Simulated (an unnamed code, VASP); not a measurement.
# One calculation of LaAs, two programs

Contents of INCAR:

```
PREC = Accurate
ENCUT = 520
EDIFF = 1E-6
ISMEAR = -1
SIGMA = 0.1
LREAL = F
LASPH = T
NELM = 80
ALGO = Normal
ISIF = 2
LWAVE = F
LCHARG = F
GGA = CA
NBANDS = 15
```

Contents of KPOINTS:

```
Automatic mesh
0
Gamma
  6 6 6
```

Contents of POSCAR:

```
LaAs
1.0
    0.0609300000      3.0083500000      3.0295100000
    3.0377100000     -0.0333200000      3.1237600000
    3.0708700000      3.1357700000     -0.0664800000
La As
1 1
Direct
    0.4880000000      0.5057300000      0.5221300000
    0.0231162940      0.9874756649      0.9825483021
```

Input for the unnamed code:

```yaml
crystal:
  lattice:
    - [0.06093, 3.00835, 3.02951]
    - [3.03771, -0.03332, 3.12376]
    - [3.07087, 3.13577, -0.06648]
  atoms:
    - { symbol: La, position: [0.488, 0.50573, 0.52213] }
    - { symbol: As, position: [0.023116294001929202, 0.9874756648667933, 0.9825483021371649] }
basis:
  ecutwfc: 540.0
  xc_grid: 2
kpoints:
  mp_grid:
    grid: [6, 6, 6]
hamiltonian:
  xc: lda
scf:
  convergence:
    dr2_threshold: 1.0e-09
  occupations:
    method: fermi_dirac
    width: 0.1
output:
  forces: true
  stress: true
```

Alike in both runs: task single point; functional LDA; k mesh 6 × 6 × 6; occupations fermi-dirac, width 0.1 eV; no spin polarisation.

```csv
,VASP,unnamed code
version,VASP 6.6.1,unnamed code
potentials or method,"VASP PAW LDA potentials, release 64 (La, As), cutoff 520 eV","plane waves, PAW"
valence electrons in the cell,16,26
```

```tsv
	VASP	unnamed code	unnamed code less VASP
pressure (GPa)	-2.0	-2.1	-0.09
traceless stress, the component that is largest in VASP (GPa)	3.74	3.71	-0.023
rms of the force components (eV/Å)	0.436	0.431	-0.0045
```

LDA's correlation is that of Perdew and Zunger in VASP and of Perdew and Wang (1992) in the unnamed code. Atom by atom the forces differ by 0.005 eV/Å (rms over components). VASP's potentials hold 16 valence electrons a cell and the unnamed code's 26, so a difference there can come from the potentials and not from the codes. The unnamed code's warnings: stress scf threshold loose.

Neither program's run includes spin-orbit coupling.
